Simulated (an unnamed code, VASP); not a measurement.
One calculation of Sb, two programs

```
Sb
1.0
    -1.72500    1.72500    1.72500
     1.72500   -1.72500    1.72500
     1.72500    1.72500   -1.72500
Sb
1
Direct
  0.00000 0.00000 0.00000
```

Alike in both runs: task relaxation of cell and atoms; functional PBE; dispersion D4; k mesh 10 × 10 × 10; no spin polarisation.

|  | VASP | unnamed code |
| --- | --- | --- |
| version | VASP 6.6.1 | unnamed code |
| potentials or method | VASP PAW PBE potentials, release 64 (Sb), cutoff 600 eV | plane waves, PAW |
| occupations | fermi-dirac, width 0.1 eV | fermi-dirac |
| valence electrons in the cell | 5 | 15 |

|  | VASP | unnamed code | unnamed code less VASP |
| --- | --- | --- | --- |
| relaxed volume (Å³/atom) | 26.25 | 26.18 | -0.062 |
| relaxed cell length with the largest relative difference (Å) | 3.243 | 3.240 | -0.0026 |

VASP's potentials hold 5 valence electrons a cell and the unnamed code's 15, so a difference there can come from the potentials and not from the codes.

Neither program's run includes spin-orbit coupling. Noted on VASP's run: the volume moved by over 15 %.
